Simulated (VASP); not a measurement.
# AlN (Fm-3m) in VASP: G0W0 quasiparticle levels with PBE

Aim: the G0W0 quasiparticle levels of AlN with PBE.

All numbers are computed with VASP 6.6.1; they aren't measurements. Logs are shortened: lines on timing, memory, paths and dates and some standing lists are left out, and cuts for length are marked.

**1. The cell of the first run**

It takes space group Fm-3m (No. 225, cubic). Conventional cell: a = 4.038 Å, b = 4.038 Å, c = 4.038 Å, α = 90.00°, β = 90.00°, γ = 90.00°. Al (site symmetry m-3m) has 6 N at 2.02 Å within 2.7 Å. N (site symmetry m-3m) has 6 Al at 2.02 Å within 2.7 Å.

**2. G0W0 quasiparticle levels, PBE**

POSCAR reads:

```
AlN
1.0
    0.0000000000      2.0188684454      2.0188684454
    2.0188684454      0.0000000000      2.0188684454
    2.0188684454      2.0188684454      0.0000000000
Al N
1 1
Direct
    0.0000000000      0.0000000000      0.0000000000
    0.5000000000      0.5000000000      0.5000000000
```

INCAR.step1 reads:

```
SYSTEM = AlN
PREC = Accurate ; ENCUT = 500
EDIFF = 1E-8 ; ISMEAR = 0
SIGMA = 0.01 ; LREAL = .False.
LASPH = .True. ; NELM = 60
ALGO = Normal ; LWAVE = .True.
LCHARG = .False. ; GGA = PE
```

INCAR.step2 reads:

```
SYSTEM = AlN
PREC = Accurate ; ENCUT = 500
EDIFF = 1E-8 ; ISMEAR = 0
SIGMA = 0.01 ; LREAL = .False.
LASPH = .True. ; NELM = 1
ALGO = Exact ; LWAVE = .True.
LCHARG = .False. ; GGA = PE
NBANDS = 34 ; LOPTICS = .True.
ISTART = 1
```

INCAR.step3 reads:

```
SYSTEM = AlN
PREC = Accurate ; ENCUT = 500
EDIFF = 1E-8 ; ISMEAR = 0
SIGMA = 0.01 ; LREAL = .False.
LASPH = .True. ; ALGO = EVGW0
LWAVE = .False. ; LCHARG = .False.
GGA = PE ; NELMGW = 1
NBANDS = 34 ; ENCUTGW = 150.0
NOMEGA = 48 ; PRECFOCK = Fast
ISTART = 1 ; NBANDSGW = 12
```

KPOINTS reads:

```
Automatic mesh
0
Gamma
  6 6 6
  0 0 0
```

Potentials or basis: VASP PAW PBE potentials, release 64 (Al_GW, N_GW).

Started as:

```bash
cat potpaw_PBE.64/Al_GW/POTCAR potpaw_PBE.64/N_GW/POTCAR > POTCAR
cp INCAR.step1 INCAR
mpirun -np 1 vasp_std > vasp.out
cp INCAR.step2 INCAR
mpirun -np 1 vasp_std > vasp.out
cp INCAR.step3 INCAR
mpirun -np 1 vasp_std > vasp.out
```

OUTCAR:

```text
SYSTEM = AlN
   PREC = Accurate
   ENCUT = 500
   EDIFF = 1E-8
   ISMEAR = 0
   LREAL = .False.
   LASPH = .True.
   GGA = PE
   NELMGW = 1
   ENCUTGW = 150.0
   PRECFOCK = Fast
   ISTART = 1

 ion  position               nearest neighbor table
   1  0.000  0.000  0.000-   2 2.02   2 2.02   2 2.02   2 2.02   2 2.02   2 2.02
   2  0.500  0.500  0.500-   1 2.02   1 2.02   1 2.02   1 2.02   1 2.02   1 2.02

  LATTYP: Found a face centered cubic cell.
 ALAT       =     4.0377368908

  Lattice vectors:

 A1 = (   0.0000000000,   2.0188684454,   2.0188684454)
 A2 = (   2.0188684454,   0.0000000000,   2.0188684454)
 A3 = (   2.0188684454,   2.0188684454,   0.0000000000)

Analysis of symmetry for initial positions (statically):
=====================================================================
 Subroutine PRICEL returns:
 Original cell was already a primitive cell.

 Routine SETGRP: Setting up the symmetry group for a
 face centered cubic supercell.

 Subroutine GETGRP returns: Found 48 space group operations
 (whereof 48 operations were pure point group operations)
 out of a pool of 48 trial point group operations.

The static configuration has the point symmetry O_h .

Analysis of symmetry for dynamics (positions and initial velocities):
=====================================================================
 Subroutine PRICEL returns:
 Original cell was already a primitive cell.

 Routine SETGRP: Setting up the symmetry group for a
 face centered cubic supercell.

 Subroutine GETGRP returns: Found 48 space group operations
 (whereof 48 operations were pure point group operations)
 out of a pool of 48 trial point group operations.

The dynamic configuration has the point symmetry O_h .

 Subroutine INISYM returns: Found 48 space group operations
 (whereof 48 operations are pure point group operations),
 and found     1 'primitive' translations

----------------------------------------------------------------------------------------

                                     Primitive cell

  volume of cell :      16.4571

  direct lattice vectors                    reciprocal lattice vectors
     0.000000000  2.018868445  2.018868445    -0.247663488  0.247663488  0.247663488
     2.018868445  0.000000000  2.018868445     0.247663488 -0.247663488  0.247663488
     2.018868445  2.018868445  0.000000000     0.247663488  0.247663488 -0.247663488

  length of vectors
     2.855111136  2.855111136  2.855111136     0.428965744  0.428965744  0.428965744

  position of ions in fractional coordinates (direct lattice)
     0.000000000  0.000000000  0.000000000
     0.500000000  0.500000000  0.500000000

  ion indices of the primitive-cell ions
   primitive index   ion index
                 1           1
                 2           2

----------------------------------------------------------------------------------------

 KPOINTS: Automatic mesh

Automatic generation of k-mesh.
 Grid dimensions read from file:
 generate k-points for:    6    6    6

 Generating k-lattice:

  Cartesian coordinates                     Fractional coordinates (reciprocal lattice)
    -0.041277248  0.041277248  0.041277248     0.166666667  0.000000000  0.000000000
     0.041277248 -0.041277248  0.041277248     0.000000000  0.166666667  0.000000000
     0.041277248  0.041277248 -0.041277248     0.000000000  0.000000000  0.166666667

  Length of vectors
     0.071494291  0.071494291  0.071494291

  Shift w.r.t. Gamma in fractional coordinates (k-lattice)
     0.000000000  0.000000000  0.000000000

 Subroutine IBZKPT returns following result:
 ===========================================

 Found     16 irreducible k-points:

 Following reciprocal coordinates:
            Coordinates               Weight
  0.000000  0.000000  0.000000      1.000000
  0.166667  0.000000  0.000000      8.000000
  0.333333  0.000000  0.000000      8.000000
  0.500000  0.000000  0.000000      4.000000
  0.166667  0.166667  0.000000      6.000000
  0.333333  0.166667  0.000000     24.000000
[... 8 lines left out ...]
 -0.333333  0.333333  0.166667     24.000000
 -0.333333  0.500000  0.166667     12.000000
   k-points           NKPTS =     16   k-points in BZ     NKDIM =    216   number of bands    NBANDS=     34
   number of dos      NEDOS =    301   number of ions     NIONS =      2
   total plane-waves  NPLWV =  13824
   dimension x,y,z NGX =    24 NGY =   24 NGZ =   24
   dimension x,y,z NGXF=    48 NGYF=   48 NGZF=   48
   ions per type =               1   1
   NGX,Y,Z   is equivalent  to a cutoff of  13.97, 13.97, 13.97 a.u.
   NGXF,Y,Z  is equivalent  to a cutoff of  27.95, 27.95, 27.95 a.u.
 SYSTEM =  AlN
   PREC   = accura    normal or accurate (medium, high low for compatibility)
   ISTART =      1    job   : 0-new  1-cont  2-samecut
   ICHARG =      0    charge: 1-file 2-atom 10-const
   ISPIN  =      1    spin polarized calculation?
   LNONCOLLINEAR =      F non collinear calculations
   LSORBIT =      F    spin-orbit coupling
   LASPH  =      T    aspherical Exc in radial PAW
   ENCUT  =  500.0 eV  36.75 Ry    6.06 a.u.   5.21  5.21  5.21*2*pi/ulx,y,z
   NELM   =     60;   NELMIN=  2; NELMDL=  0     # of ELM steps
   EDIFF  = 0.1E-07   stopping-criterion for ELM
   LREAL  =      F    real-space projection
   EDIFFG = 0.1E-06   stopping-criterion for IOM
   NSW    =      0    number of steps for IOM
   IBRION =     -1    ionic relax: 0-MD 1-quasi-New 2-CG
   NFREE  =      0    steps in history (QN), initial steepest desc. (CG)
   ISIF   =      0    stress and relaxation
   ISYM   =      3    0-nonsym 1-usesym 2-fastsym
   POTIM  = 0.5000    time-step for ionic-motion
   TEBEG  =    0.0;   TEEND  =   0.0 temperature during run
   PSTRESS=    0.0 pullay stress
   NELECT =       8.0000    total number of electrons
   NUPDOWN=      -1.0000    fix difference up-down
   EMIN   =  10.00;   EMAX   =-10.00  energy-range for DOS
   EFERMI =   0.00;   METHOD = LEGACY
   ISMEAR =     0;   SIGMA  =   0.01  broadening in eV -4-tet -1-fermi 0-gaus
   EFERMI_NEDOS =   21; number of points for ismear=-14 and -15
   IALGO  =     38    algorithm
   IMIX   =      4    mixing-type and parameters
     AMIX     =   0.40;   BMIX     =  1.00
     AMIX_MAG =   1.60;   BMIX_MAG =  1.00
  volume/ion in A,a.u.               =       8.23        55.53
  Fermi-wavevector in a.u.,A,eV,Ry     =   1.287222  2.432497 22.544046  1.656941
  Thomas-Fermi vector in A             =   2.419249
   LORBIT       =      0    0 simple, 1 ext, 2 COOP (PROOUT), +10 PAW based schemes
   GGA     = PE    functional components
   LHFCALC =     T    Hartree Fock is set to
   PRECFOCK=fast      Normal, Fast or Accurate (Low or Medium for compatibility)
   ENCUT4O =  -1.0   cutoff for four orbital integrals eV
   NKREDX  =     1    reduce k-point grid by
   NKREDY  =     1    reduce k-point grid by
   NKREDZ  =     1    reduce k-point grid by
   AEXX    =    1.0000 exact exchange contribution
   HFSCREEN=    0.0000 screening length (either q_TF or 0.3 A-1)
   HFSCREENC=   0.0000 screening length for correlation (either q_TF or 0.3 A-1)
   ENCUTFOCK=  -1.0 apply spherical cutoff to Coloumb kernel
   IVDW    =     0    specifies the selected vdW correction
   LEPSILON=     F    determine dielectric tensor
   LRPA    =     F    only Hartree local field effects (RPA)
   LRPAFORCE           =     F    calculate RPA forces
   ENCUTGW             = 150.0    cutoff for response function in eV
   ENCUTGWSOFT         = 120.0    soft cutoff for Coulomb kernel in GW response function in eV
   ENCUTLF             =  -1.0    cutoff for local field effects
   NELMGW              =     1    number of iterations in solving QP/BSE equation
   NELMHF              =     1    number of iterations in the inner HF iteration
   NKREDLFX            =     1    NKREDLFY  =   1   NKREDLFZ  =   1
 non-spin polarized calculation
 Gauss-broadening in eV      SIGMA  =   0.01
  energy-cutoff  :      500.00
  volume of cell :       16.46
 maximum number of plane-waves:       444
 NGX is ok and might be reduce to    24
  NGX = 14; NGY = 14; NGZ = 14
   NGX = 11   NGY = 11   NGZ = 11
 maximum number of plane-waves:        73
 NGX is ok and might be reduce to    14

 QP shifts <psi_nk| G(iteration)W_0 |psi_nk>: iteration 1
 for sc-GW calculations column KS-energies equals QP-energies in previous step
 and V_xc(KS)=  KS-energies - (<T + V_ion + V_H > + <T+V_H+V_ion>^1  + <V_x>^1)

 k-point   1 :       0.0000    0.0000    0.0000
  band No.  KS-energies  QP-energies   sigma(KS)   V_xc(KS)     V^pw_x(r,r')   Z            occupation Imag(sigma)

      1      -8.8691     -10.3236     -16.6144     -14.6658     -24.9251       0.7465       2.0000       1.4612
      2       8.7227       8.2691     -17.9823     -17.4146     -21.1082       0.7989       2.0000       0.0745
      3       8.7227       8.2691     -17.9823     -17.4146     -21.1082       0.7989       2.0000       0.0745
      4       8.7227       8.2691     -17.9823     -17.4146     -21.1082       0.7989       2.0000       0.0745
      5      14.4637      15.7369     -13.1133     -14.6820      -8.9847       0.8116       0.0000      -0.0868
      6      20.8945      21.9939      -9.4025     -10.7377      -4.5459       0.8234       0.0000      -0.1134
      7      20.8945      21.9939      -9.4025     -10.7377      -4.5459       0.8234       0.0000      -0.1134
      8      20.8945      21.9939      -9.4025     -10.7377      -4.5459       0.8234       0.0000      -0.1134
      9      26.0365      26.5659      -8.9228      -9.6091      -2.6711       0.7715       0.0000      -0.3765
     10      26.5236      27.9525      -9.8161     -11.5830      -4.5080       0.8087       0.0000      -0.2271
     11      26.5236      27.9525      -9.8161     -11.5830      -4.5080       0.8087       0.0000      -0.2271
     12      27.6588      28.8577      -9.6524     -11.2191      -2.8880       0.7653       0.0000      -0.4694

 k-point   2 :       0.1667    0.0000    0.0000
  band No.  KS-energies  QP-energies   sigma(KS)   V_xc(KS)     V^pw_x(r,r')   Z            occupation Imag(sigma)
[... 225 lines left out ...]
      1      -4.4834      -5.5783     -18.4578     -17.0052     -26.3247       0.7537       2.0000       0.9737
      2       2.0748       0.9895     -15.1296     -13.7031     -19.4923       0.7609       2.0000       0.1647
      3       4.1688       3.2127     -15.6679     -14.4419     -19.4630       0.7799       2.0000       0.1185
      4       5.0491       4.2057     -15.8596     -14.7866     -19.4082       0.7860       2.0000       0.1042
      5      15.7068      16.9913     -11.1176     -12.6825      -6.8899       0.8209       0.0000      -0.0882
      6      17.0451      18.1451     -10.8192     -12.1569      -6.3983       0.8222       0.0000      -0.0945
      7      21.4075      23.0146     -12.9818     -15.0557      -7.4128       0.7749       0.0000      -0.1658
      8      22.4297      23.8195     -10.7654     -12.5371      -5.0781       0.7845       0.0000      -0.1913
      9      26.7911      28.2385     -11.4218     -13.3259      -4.6715       0.7601       0.0000      -0.4317
     10      30.3664      31.5603      -9.7897     -11.3111      -3.1182       0.7847       0.0000      -0.6379
     11      33.6183      35.2499     -10.6140     -12.6291      -4.0974       0.8097       0.0000      -0.8253
     12      36.3329      38.0859     -11.1672     -13.3977      -3.9150       0.7859       0.0000      -1.1262
```

Run time: 2.4 min. Hardware: 1 thread of Intel Xeon 8259CL, shared host; peak memory 0.22 GiB.

What came out:

```yaml
Quasiparticle_gap: 6.18 eV
Least_direct_quasiparticle_gap: 7.47 eV
Band_gap_of_the_starting_levels_on_the_mesh: 4.65 eV
Least_direct_gap_of_the_starting_levels_on_the_mesh: 5.74 eV
```

Caveat: the k points lie up to 0.45 Å⁻¹ apart; bands, screening cutoff and mesh are small and nothing is extrapolated, so the quasiparticle values aren't converged.
